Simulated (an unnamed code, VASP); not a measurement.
One calculation of CdH2O2, two programs

File INCAR:

```
ALGO = Normal ; EDIFF = 1E-6
ENCUT = 700 ; GGA = PS
GGA_COMPAT = False ; ISIF = 2
ISMEAR = 0 ; LASPH = True
LCHARG = False ; LREAL = False
LWAVE = False ; NBANDS = 25
NELM = 120 ; PREC = Accurate
SIGMA = 0.01
```

Contents of KPOINTS:

```
k-points
0
Gamma
  3 3 3
```

File POSCAR:

```
CdH2O2
1.0
    3.5019706991      0.0000000000      0.0000000000
   -1.7509853495      3.0327955887      0.0000000000
    0.0000000000      0.0000000000      4.5691751517
Cd H O
1 2 2
Direct
    0.0000000000      0.0000000000      0.0000000000
    0.6666666667      0.3333333333      0.5468707629
    0.3333333333      0.6666666667      0.4531292371
    0.6666666667      0.3333333333      0.7582065004
    0.3333333333      0.6666666667      0.2417934996
```

Input for the unnamed code:

```yaml
crystal:
  lattice:
    - [3.5019706991, 0.0, 0.0]
    - [-1.7509853495, 3.0327955887, 0.0]
    - [0.0, 0.0, 4.5691751517]
  atoms:
    - { symbol: Cd, position: [0.0, 0.0, 0.0] }
    - { symbol: H, position: [0.6666666667, 0.3333333333, 0.5468707629] }
    - { symbol: H, position: [0.3333333333, 0.6666666667, 0.4531292371] }
    - { symbol: O, position: [0.6666666667, 0.3333333333, 0.7582065004] }
    - { symbol: O, position: [0.3333333333, 0.6666666667, 0.2417934996] }
kpoints:
  mp_grid: { grid: [3, 3, 3] }
hamiltonian:
  xc: pbesol
scf:
  occupations: { method: fixed }
  n_extra_bands: 5
output:
  forces: true
  stress: true
  eigenvalues: true
```

Alike in both runs: task single point; functional PBEsol; k mesh 3 × 3 × 3; no spin polarisation.

|  | VASP | unnamed code |
| --- | --- | --- |
| version | VASP 6.6.1 | unnamed code |
| potentials or method | VASP PAW PBE potentials, release 64 (Cd_sv_GW, H, O) | plane waves |
| plane-wave cutoff (eV) | 700 | 420 |
| occupations | gaussian, width 0.01 eV | fixed |
| valence electrons in the cell | 34 | 34 |

```tsv
	VASP	unnamed code	unnamed code less VASP
gap on the k mesh at the Fermi level (eV)	1.70	1.70	+0.001
pressure (GPa)	1.3	1.3	-0.01
traceless stress, the component that is largest in VASP (GPa)	2.68	2.05	-0.632
rms of the force components (eV/Å)	0.372	0.303	-0.0686
```

VASP's potentials were made for PBE, not for PBEsol. Atom by atom the forces differ by 0.069 eV/Å (rms over components).

The k mesh is coarse, so the values compare programs but aren't converged.

Run times:

|  | unnamed code | VASP |
| --- | --- | --- |
| wall time | 0.82 s | not given |
| run on | 4 threads | 1 core |
| processor | Intel Xeon at 2.5 GHz (Skylake/Cascade Lake) | Intel Xeon Platinum 8375C (Ice Lake) |
| launch command | `dft run input.yaml --threads 4 --pin off --max-ram 4608MiB --backend cpu --events-out ev --progress --plain --runs-dir out` | `mpirun -np 1 vasp_std > vasp.out` |

Each run was timed once on a host shared with other jobs, which can slow it. A time includes anything else that the run computed. The unnamed code was a development build.
